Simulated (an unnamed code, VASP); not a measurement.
Nb: VASP beside the unnamed code

```
Nb
1.0
     2.86794    0.00000    0.00000
    -0.95598    2.70392    0.00000
     0.00000    0.00000   20.68330
Nb
3
Cartesian
  0.0000 0.0000 8.0670
  0.9560 1.3520 10.3417
  0.0000 0.0000 12.6163
```

Alike in both runs: task single point; functional PBE; k mesh 13 × 13 × 1; occupations fermi-dirac, width 0.08 eV; no spin polarisation.

```csv
,VASP,unnamed code
version,VASP 6.6.1,unnamed code
potentials or method,"VASP PAW PBE potentials, release 64 (Nb_sv)","PAW with the unnamed code's default frozen-core files, scalar-relativistic"
plane-wave cutoff (eV),520,420
valence electrons in the cell,39,39
```

```csv
,VASP,unnamed code,unnamed code less VASP
rms of the force components (eV/Å),0.008,0.000,-0.0071
```

Atom by atom the forces differ by 0.007 eV/Å (rms over components). The functional is the same, so the differences come from potentials, cutoffs and numerics.

Run times:

|  | VASP | unnamed code |
| --- | --- | --- |
| wall time | not given | 54 s |
| run on | 1 core | 1 thread |
| processor | Intel Xeon 6975P-C (Granite Rapids) | Arm Neoverse V1 |
| launch command | `mpirun -np 1 vasp_std > vasp.out` | `dft run input.yaml --threads 1 --pin off --max-ram 3584MiB --backend cpu --events-out ev --progress --plain --runs-dir out` |

Each run was timed once on a host shared with other jobs, which can slow it. A time includes anything else that the run computed. The unnamed code was a development build.
